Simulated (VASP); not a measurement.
# LiMo2 (Pmma) in VASP: relaxation of cell and atoms with PBE

Aim: the relaxation of cell and atoms of LiMo2 with PBE.

Program: VASP 6.6.1. These are calculated values, not measurements. Logs are shortened: lines on timing, memory, paths and dates and some standing lists are left out, and cuts for length are marked.

## (1) The cell of the first run

It takes space group Pmma (No. 51, orthorhombic). The conventional cell has a = 4.516 Å, b = 4.565 Å, c = 4.891 Å, α = 90.00°, β = 90.00°, γ = 90.00°. Li (site symmetry 2/m) has 2 Li at 2.26 Å and 4 Mo at 2.29 Å within 3.0 Å. Within 3.0 Å of Mo (site symmetry m) lie 4 Mo at 2.28 to 2.79 Å and 2 Li at 2.29 Å.

The cell was generated, and may not be a known phase.

## (2) Relaxation of cell and atoms, PBE

INCAR

```
SYSTEM = LiMo2
  PREC = Accurate
  ENCUT = 600
  EDIFF = 1E-7
  ISMEAR = 0
  SIGMA = 0.1
  LREAL = .False.
  LASPH = .True.
  NELM = 80
  ALGO = Fast
  ISIF = 3
  LWAVE = .False.
  LCHARG = .False.
  GGA = PE
  IBRION = 2
  NSW = 90
  EDIFFG = -0.04
```

KPOINTS

```
regular mesh
0
Gamma
  4 4 4
  0 0 0
```

POSCAR

```
LiMo2
1.0
    4.5159608608      0.0000000000      0.0000000000
    0.0000000000      4.5646548790      0.0000000000
    0.0000000000      0.0000000000      4.8910053801
Li Mo
2 4
Direct
    0.0000000000      0.5000000000      0.0000000000
    0.5000000000      0.5000000000      0.0000000000
    0.7500000000      0.2500000000      0.3333333333
    0.7500000000      0.7500000000      0.3333333333
    0.2500000000      0.2500000000      0.6666666667
    0.2500000000      0.7500000000      0.6666666667
```

Potentials or basis: VASP PAW PBE potentials, release 64 (Li_sv, Mo_sv).

Command:

```bash
cat potpaw_PBE.64/Li_sv/POTCAR potpaw_PBE.64/Mo_sv/POTCAR > POTCAR
mpirun -np 1 vasp_std > vasp.out
```

OUTCAR:

```text
SYSTEM = LiMo2
   PREC = Accurate
   ENCUT = 600
   EDIFF = 1E-7
   ISMEAR = 0
   LREAL = .False.
   LASPH = .True.
   NELM = 80
   ISIF = 3
   GGA = PE
   IBRION = 2
   NSW = 90
   EDIFFG = -0.04

 ion  position               nearest neighbor table
   1  0.000  0.500  0.000-   2 2.26   2 2.26   4 2.29   5 2.29   6 2.29   3 2.29
   2  0.500  0.500  0.000-   1 2.26   1 2.26   4 2.29   5 2.29   6 2.29   3 2.29
   3  0.750  0.250  0.333-   4 2.28   4 2.28   1 2.29   2 2.29   5 2.79   5 2.79
   4  0.750  0.750  0.333-   3 2.28   3 2.28   1 2.29   2 2.29   6 2.79   6 2.79
   5  0.250  0.250  0.667-   6 2.28   6 2.28   1 2.29   2 2.29   3 2.79   3 2.79
   6  0.250  0.750  0.667-   5 2.28   5 2.28   1 2.29   2 2.29   4 2.79   4 2.79

  LATTYP: Found a simple orthorhombic cell.
 ALAT       =     4.5159608608
 B/A-ratio  =     1.0107826484
 C/A-ratio  =     1.0830486647

  Lattice vectors:

 A1 = (   4.5159608608,   0.0000000000,   0.0000000000)
 A2 = (   0.0000000000,   4.5646548790,   0.0000000000)
 A3 = (   0.0000000000,   0.0000000000,   4.8910053801)

Analysis of symmetry for initial positions (statically):
=====================================================================
 Subroutine PRICEL returns:
 Original cell was already a primitive cell.

 Routine SETGRP: Setting up the symmetry group for a
 simple orthorhombic supercell.

 Subroutine GETGRP returns: Found  8 space group operations
 (whereof  4 operations were pure point group operations)
 out of a pool of  8 trial point group operations.

The static configuration has the point symmetry C_2h.
 The point group associated with its full space group is D_2h.

Analysis of symmetry for dynamics (positions and initial velocities):
=====================================================================
 Subroutine PRICEL returns:
 Original cell was already a primitive cell.

 Routine SETGRP: Setting up the symmetry group for a
 simple orthorhombic supercell.

 Subroutine GETGRP returns: Found  8 space group operations
 (whereof  4 operations were pure point group operations)
 out of a pool of  8 trial point group operations.

The dynamic configuration has the point symmetry C_2h.
 The point group associated with its full space group is D_2h.

 Subroutine INISYM returns: Found  8 space group operations
 (whereof  4 operations are pure point group operations),
 and found     1 'primitive' translations

----------------------------------------------------------------------------------------

                                     Primitive cell

[... 139 lines left out ...]

 number of electron      62.0000023 magnetization

 Free energy of the ion-electron system (eV)
  ---------------------------------------------------
  ext. energy  EPLUGINS =         0.00000000
  ---------------------------------------------------
  free energy    TOTEN  =       -35.90325721 eV

  energy without entropy =      -35.85462821  energy(sigma->0) =      -35.87894271

------------------------ aborting loop EDIFF was not reached (unconverged)  ----------------------------

  FORCE on cell =-STRESS in cart. coord.  units (eV):
  Direction    XX          YY          ZZ          XY          YZ          ZX
  --------------------------------------------------------------------------------------
  -------------------------------------------------------------------------------------
  Total       -0.0876464     22.5032973      5.5686038      0.0000000      0.0000000     -0.0000000
  in kB       -1.3927992    357.6024485     88.4913137      0.0000000      0.0000000     -0.0000000
  external PRESSURE =     148.2336544 kB  Pullay stress =       0.0000000 kB
[... 27 lines left out ...]
--------------------------------------- Ionic step        2  -------------------------------------------

 number of electron      62.0000010 magnetization

------------------------ aborting loop EDIFF was not reached (unconverged)  ----------------------------

  FORCE on cell =-STRESS in cart. coord.  units (eV):
  Direction    XX          YY          ZZ          XY          YZ          ZX
  --------------------------------------------------------------------------------------
  -------------------------------------------------------------------------------------
  Total       -7.2416647     -9.5190408     -1.8552125      0.0000000      0.0000000     -0.0000000
  in kB      -93.3361740   -122.6887585    -23.9114138      0.0000000      0.0000000     -0.0000000
  external PRESSURE =     -79.9787821 kB  Pullay stress =       0.0000000 kB
[... 61 lines left out ...]
  FREE ENERGIE OF THE ION-ELECTRON SYSTEM (eV)
  ---------------------------------------------------
  free  energy   TOTEN  =       -38.3547565045 eV

  energy  without entropy=      -38.3252555684  energy(sigma->0) =      -38.34000604

 E-fermi :   5.4090     XC(G=0):  -9.9971

 val. band max:        5.3816205361   @ k =   0.2500   0.2500   0.0000
 cond. band min:       5.4123596568   @ k =   0.0000   0.5000   0.0000
 fundamental gap:      0.0307391207
 Fermi energy:         5.4090402455

 k-point     1 :       0.0000    0.0000    0.0000
  band No.  band energies     occupation
      1     -55.4267      2.00000
      2     -55.1359      2.00000
      3     -55.0687      2.00000
      4     -54.7899      2.00000
      5     -40.0606      2.00000
      6     -40.0108      2.00000
[... 949 lines left out ...]
     36       6.8912      0.00000
     37       6.8949      0.00000

 [... further k-points ...]

[... ionic steps 4 to 27 ...]

--------------------------------------- Ionic step       28  -------------------------------------------

 number of electron      62.0000012 magnetization

------------------------ aborting loop because EDIFF is reached ----------------------------------------
[... 75 lines left out ...]
--------------------------------------- Ionic step       30  -------------------------------------------

 number of electron      62.0000009 magnetization

 Free energy of the ion-electron system (eV)
  ---------------------------------------------------
  ext. energy  EPLUGINS =         0.00000000
  ---------------------------------------------------
  free energy    TOTEN  =       -40.76464764 eV

  energy without entropy =      -40.73653788  energy(sigma->0) =      -40.75059276

 E-fermi :   5.7111     XC(G=0): -10.2074

 val. band max:        5.7098189375   @ k =   0.2500   0.2500   0.0000
 cond. band min:       5.7138359172   @ k =   0.0000   0.5000   0.5000
 fundamental gap:      0.0040169797
 Fermi energy:         5.7110996166

 k-point     1 :       0.0000    0.0000    0.0000
  band No.  band energies     occupation
      1     -55.0404      2.00000
      2     -54.7455      2.00000
      3     -54.7122      2.00000
      4     -54.4290      2.00000
      5     -39.4840      2.00000
      6     -39.4318      2.00000
[... 984 lines left out ...]
  FREE ENERGIE OF THE ION-ELECTRON SYSTEM (eV)
  ---------------------------------------------------
  free  energy   TOTEN  =       -40.7646476378 eV

  energy  without entropy=      -40.7365378776  energy(sigma->0) =      -40.75059276

 reached required accuracy - stopping structural energy minimisation
```

CONTCAR:

```text
LiMo2
   1.00000000000000
     4.9873219262715880    0.0000000000000000   -0.0000000000000000
     0.0000000000000000    4.9684563369648052    0.0000000000000000
     0.0000000000000000    0.0000000000000000    4.7512841438998903
  Li              Mo
     2     4
Direct
     0.0000000000000000    0.5000000000000000    0.0000000000000000
     0.5000000000000000    0.5000000000000000    0.0000000000000000
     0.7500000000000000    0.2565248941685281    0.4821322987378095
     0.7500000000000000    0.7434751058314722    0.4821322987378095
     0.2500000000000000    0.2565248941685281    0.5178677012621906
     0.2500000000000000    0.7434751058314722    0.5178677012621906

  0.00000000E+00  0.00000000E+00  0.00000000E+00
  0.00000000E+00  0.00000000E+00  0.00000000E+00
  0.00000000E+00  0.00000000E+00  0.00000000E+00
  0.00000000E+00  0.00000000E+00  0.00000000E+00
  0.00000000E+00  0.00000000E+00  0.00000000E+00
  0.00000000E+00  0.00000000E+00  0.00000000E+00
```

It took 71 min on 1 thread of Intel Xeon 6975P-C (Granite Rapids), shared host; peak memory 0.29 GiB.

What came out:

- Free energy: -40.7646 eV
- Relaxed volume: 19.62 Å³/atom
- Relaxed cell: a = 4.987 Å, b = 4.968 Å, c = 4.751 Å, α = 90.00°, β = 90.00°, γ = 90.00°
- Space group after relaxing (to 0.1 Å): Pmma (No. 51)
- Energy gained by relaxing: 810.2 meV/atom
- Ionic steps: 30
- Pressure after relaxing: 0.1 GPa
- Largest force after relaxing: 0.040 eV/Å
- Band gap on the k mesh: zero (bands 31 and 32 overlap by 1.60 eV)

Forces in eV/Å, atoms in the order of the input:
```
Li   0.000  0.000  0.000
Li   0.000  0.000  0.000
Mo   0.000 -0.031 -0.025
Mo   0.000  0.031 -0.025
Mo   0.000 -0.031  0.025
Mo   0.000  0.031  0.025
```

Step by step:
| step | energy change (eV) | largest force (eV/Å) | pressure (GPa) | volume (Å³) |
| --- | --- | --- | --- | --- |
| 1 | 0.0000 | 3.3336 | 14.82 | 100.82 |
| 2 | -2.4357 | 1.8581 | -8.00 | 124.31 |
| 3 | -2.4515 | 1.9909 | -6.28 | 120.97 |
| 4 | -3.1196 | 0.2960 | 4.09 | 113.66 |
| 5 | -3.1309 | 0.4737 | 2.67 | 114.44 |
| 6 | -3.3331 | 0.3832 | 1.36 | 118.24 |
| 7 | -3.8970 | 0.9599 | -1.67 | 129.60 |
| 8 | -3.1326 | 1.4625 | -2.77 | 151.95 |
| 9 | -4.0736 | 0.8218 | -2.52 | 134.61 |
| 10 | -4.1644 | 0.7589 | -1.67 | 134.96 |
| 11 | -4.2283 | 0.5748 | -0.21 | 135.41 |
| 12 | -4.4223 | 0.2232 | -1.86 | 135.30 |
| 13 | -4.6138 | 0.2647 | -4.45 | 134.95 |
| 14 | -4.6550 | 0.5709 | 0.84 | 124.89 |
| 15 | -4.6881 | 0.5356 | -1.59 | 128.97 |
| 16 | -4.7714 | 0.3865 | 0.62 | 124.89 |
| 17 | -4.7758 | 0.3454 | 1.33 | 123.73 |
| 18 | -4.8251 | 0.0684 | -0.26 | 123.35 |
| 19 | -4.8269 | 0.0528 | -0.52 | 123.27 |
| 20 | -4.8401 | 0.1008 | -0.30 | 122.32 |
| 21 | -4.8407 | 0.1299 | -0.23 | 122.07 |
| 22 | -4.8464 | 0.0968 | -0.21 | 121.33 |
| 23 | -4.8532 | 0.1362 | -0.12 | 119.64 |
| 24 | -4.8536 | 0.1627 | -0.06 | 119.12 |
| 25 | -4.8582 | 0.0987 | 0.13 | 118.22 |
| 26 | -4.8583 | 0.0883 | 0.16 | 118.07 |
| 27 | -4.8611 | 0.0247 | -0.10 | 117.96 |
| 28 | -4.8610 | 0.0281 | -0.11 | 117.95 |
| 29 | -4.8614 | 0.0427 | 0.18 | 117.66 |
| 30 | -4.8614 | 0.0395 | 0.11 | 117.73 |

Final structure:
```
Li Mo
1.0
     4.98732    0.00000    0.00000
     0.00000    4.96846    0.00000
     0.00000    0.00000    4.75128
Li Mo
2 4
Direct
  0.00000 0.50000 0.00000
  0.50000 0.50000 0.00000
  0.75000 0.25652 0.48213
  0.75000 0.74348 0.48213
  0.25000 0.25652 0.51787
  0.25000 0.74348 0.51787
```

Levels at points of the mesh, in eV from the Fermi level:
```
           k point  band 28  band 29  band 30  band 31  band 32  band 33  band 34  band 35
(0.00, 0.00, 0.00)    -1.19    -0.80    -0.44     1.32     1.52     1.58     1.81     2.14
(0.50, 0.00, 0.00)    -1.56    -0.29    -0.29     0.00     0.00     0.77     0.77     1.51
(0.00, 0.50, 0.00)    -0.73    -0.73    -0.59    -0.29     0.08     0.73     0.76     0.87
(0.50, 0.50, 0.00)    -0.98    -0.51    -0.51    -0.27    -0.27     0.13     0.13     0.53
(0.00, 0.00, 0.50)    -1.39    -1.36     0.90     1.09     1.33     1.59     2.28     2.36
(0.50, 0.00, 0.50)    -1.07    -0.31    -0.31    -0.09    -0.09     1.26     1.26     1.94
(0.00, 0.50, 0.50)    -0.71    -0.63    -0.42     0.00     0.59     0.71     0.99     1.66
(0.50, 0.50, 0.50)    -0.41    -0.10    -0.10     0.07     0.07     0.51     0.51     0.63
```

Caveat: the cutoff is under 1.25 times the usual one of these potentials, so pressure, stress and relaxed cells hold a basis-set (Pulay) error; the volume moved by over 15 % at a fixed basis, so the end points are rough.
